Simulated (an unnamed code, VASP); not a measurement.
## One calculation of Li2O, two programs

```
CELL_PARAMETERS angstrom
0.00000 2.28786 2.14929
2.28786 0.00000 2.14929
2.28786 2.28786 0.00000
ATOMIC_POSITIONS crystal
Li 0.25000 0.25000 0.25000
Li 0.75000 0.75000 0.75000
O 0.00000 0.00000 0.00000
```

Alike in both runs: task single point; functional PBE; k mesh 8 × 8 × 8; occupations gaussian, width 0.02 eV; no spin polarisation.

|  | VASP | unnamed code |
| --- | --- | --- |
| version | VASP 6.6.1 | unnamed code |
| potentials or method | VASP PAW PBE potentials, release 64 (Li_sv, O), cutoff 750 eV | scalar-relativistic, plane waves, PAW |
| valence electrons in the cell | 12 | 12 |

```csv
,VASP,unnamed code,unnamed code less VASP
gap on the k mesh at the Fermi level (eV),4.90,4.92,+0.015
least direct gap on the mesh (eV),5.85,5.85,-0.002
pressure (GPa),8.9,9.0,+0.16
"traceless stress, the component that is largest in VASP (GPa)",7.97,7.99,+0.020
```
